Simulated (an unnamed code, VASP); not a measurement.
ScCdC4N4 in VASP and in the unnamed code

The input INCAR:

```
ALGO = Normal
EDIFF = 1E-6
ENCUT = 700
GGA = PE
GGA_COMPAT = F
ISIF = 2
ISMEAR = 0
ISPIN = 2
LASPH = T
LCHARG = F
LMAXMIX = 4
LORBIT = 11
LREAL = F
LWAVE = F
MAGMOM = 0 0 1 1 1 1 1 1 1 1
NBANDS = 48
NELM = 200
PREC = Accurate
SIGMA = 0.1
```

KPOINTS

```
k-points
0
Gamma
  2 2 6
```

Contents of POSCAR:

```
ScCdC4N4
1.0
    7.4826039600      0.0000000000      0.0000000000
    0.0000000000      7.4826039600      0.0000000000
    0.0000000000      0.0000000000      3.2418577100
Sc Cd C N
1 1 4 4
Direct
    0.5000000000      0.5000000000      0.0000000000
    0.0000000000      0.0000000000      0.0000000000
    0.1890946900      0.8109053100      0.0000000000
    0.8109053100      0.1890946900      0.0000000000
    0.1890946900      0.1890946900      0.0000000000
    0.8109053100      0.8109053100      0.0000000000
    0.2996598000      0.7003402000      0.0000000000
    0.7003402000      0.2996598000      0.0000000000
    0.2996598000      0.2996598000      0.0000000000
    0.7003402000      0.7003402000      0.0000000000
```

Input for the unnamed code:

```yaml
crystal:
  lattice:
    - [7.48260396, 0.0, 0.0]
    - [0.0, 7.48260396, 0.0]
    - [0.0, 0.0, 3.24185771]
  atoms:
    - { symbol: Sc, position: [0.5, 0.5, 0.0] }
    - { symbol: Cd, position: [0.0, 0.0, 0.0] }
    - { symbol: C, position: [0.18909469, 0.81090531, 0.0], spin: 1.0 }
    - { symbol: C, position: [0.81090531, 0.18909469, 0.0], spin: 1.0 }
    - { symbol: C, position: [0.18909469, 0.18909469, 0.0], spin: 1.0 }
    - { symbol: C, position: [0.81090531, 0.81090531, 0.0], spin: 1.0 }
    - { symbol: "N", position: [0.2996598, 0.7003402, 0.0], spin: 1.0 }
    - { symbol: "N", position: [0.7003402, 0.2996598, 0.0], spin: 1.0 }
    - { symbol: "N", position: [0.2996598, 0.2996598, 0.0], spin: 1.0 }
    - { symbol: "N", position: [0.7003402, 0.7003402, 0.0], spin: 1.0 }
basis:
  ecutwfc: 420
kpoints:
  mp_grid: { grid: [2, 2, 6] }
hamiltonian:
  xc: pbe
scf:
  occupations: { method: gaussian, width: 0.1 }
  lower_state_search: "off"
output:
  forces: true
  stress: true
  eigenvalues: true
  populations: true
magnetization:
  spin_polarized: true
```

Alike in both runs: task single point; functional PBE; k mesh 2 × 2 × 6; occupations gaussian, width 0.1 eV; collinear spin.

```csv
,VASP,unnamed code
version,VASP 6.6.1,unnamed code
potentials or method,"VASP PAW PBE potentials, release 64 (Sc_sv, Cd_sv_GW, C, N)","scalar-relativistic, plane waves, PAW"
plane-wave cutoff (eV),700,420
valence electrons in the cell,67,67
```

```csv
,VASP,unnamed code,unnamed code less VASP
gap on the k mesh at the Fermi level (eV),none,none,-
pressure (GPa),13.3,12.9,-0.40
"traceless stress, the component that is largest in VASP (GPa)",-9.87,-9.30,+0.572
rms of the force components (eV/Å),1.270,1.401,+0.1317
net moment per atom (μB),0.06,0.06,+0.001
size of the moment on the site where the two differ most (μB),0.31,0.18,-0.124
```

Site moments also hang on the region over which each program counts them. Atom by atom the forces differ by 0.172 eV/Å (rms over components). A gap of «none» marks a metal or a gap that the smearing closes. The unnamed code's warnings: seeded moment not kept.

The k mesh is coarse, so the values compare programs but aren't converged. Noted on VASP's run: the standard files for N, O and F lose accuracy on very short bonds.

How long it took:

- unnamed code: 30 s of wall time on 1 thread of an Intel Xeon Platinum 8488C (Sapphire Rapids), started by `dft run input.yaml --threads 1 --pin off --max-ram 2560MiB --backend cpu --events-out ev --progress --plain --runs-dir out`.

Each run was timed once on a host shared with other jobs, which can slow it. A run may also have computed things that aren't shown. The unnamed code was a development build. These times show the scale of the cost.
